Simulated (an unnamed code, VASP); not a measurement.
## RbBr: VASP beside the unnamed code

POSCAR

```
RbBr
1.0
    0.0000000000      3.4610545825      3.4610545825
    3.4610545825      0.0000000000      3.4610545825
    3.4610545825      3.4610545825      0.0000000000
Rb Br
1 1
Direct
    0.0000000000      0.0000000000      0.0000000000
    0.5000000000      0.5000000000      0.5000000000
```

File INCAR.step1:

```
PREC = Accurate
ENCUT = 520
EDIFF = 1E-5
ISMEAR = 0
SIGMA = 0.01
LREAL = F
LASPH = T
NELM = 60
ALGO = Normal
ISIF = 2
LWAVE = T
LCHARG = F
NBANDS = 15
GGA = PE
```

File INCAR.step2:

```
PREC = Accurate
ENCUT = 520
EDIFF = 1E-6
ISMEAR = 0
SIGMA = 0.01
LREAL = F
LASPH = T
NELM = 60
ALGO = Normal
ISIF = 2
LWAVE = F
LCHARG = F
GGA = PE
LHFCALC = T
AEXX = 0.25
PRECFOCK = Normal
NBANDS = 15
ISTART = 1
```

File KPOINTS:

```
regular mesh
0
Gamma
  4 4 4
```

Input for the unnamed code:

```yaml
crystal:
  lattice:
    - [0.0, 3.4610545825, 3.4610545825]
    - [3.4610545825, 0.0, 3.4610545825]
    - [3.4610545825, 3.4610545825, 0.0]
  atoms:
    - { symbol: Rb, position: [0.0, 0.0, 0.0] }
    - { symbol: Br, position: [0.5, 0.5, 0.5] }
kpoints:
  mp_grid: { grid: [4, 4, 4] }
  band_path:
    path:
      - [0.0, 0.0, 0.0]
      - [0.5, 0.0, 0.5]
      - [0.625, 0.25, 0.625]
      - [0.375, 0.375, 0.75]
      - [0.5, 0.5, 0.5]
      - [0.5, 0.25, 0.75]
    npoints: 1
hamiltonian:
  xc: pbe0
scf:
  occupations: { method: fixed }
  n_extra_bands: 4
output:
  forces: true
  stress: true
  eigenvalues: true
```

Alike in both runs: task single point; functional PBE0; k mesh 4 × 4 × 4; no spin polarisation.

|  | VASP | unnamed code |
| --- | --- | --- |
| version | VASP 6.6.1 | unnamed code |
| potentials or method | VASP PAW PBE potentials, release 64 (Rb_sv, Br) | plane waves, PAW |
| plane-wave cutoff (eV) | 520 | 420 |
| occupations | gaussian, width 0.01 eV | fixed |
| valence electrons in the cell | 16 | 16 |

```csv
,VASP,unnamed code,unnamed code less VASP
gap on the k mesh at the Fermi level (eV),6.17,6.16,-0.014
pressure (GPa),0.3,0.3,+0.03
```

The unnamed code's warnings: stress exchange threshold loose, stress scf threshold loose.

How long it took:

|  | VASP | unnamed code |
| --- | --- | --- |
| wall time | not given | 44 s |
| run on | 1 core | 2 threads |
| processor | virtual AMD Turin | AMD EPYC 7R13 (Zen 3) |
| GPUs | none | 1 NVIDIA H100 GPU |
| launch command | `mpirun -np 1 vasp_std > vasp.out` | not recorded |

Each time is that of a single run on a shared host, so it is rough. A run may also have computed things that aren't shown. The unnamed code was a development build. These times show the scale of the cost.
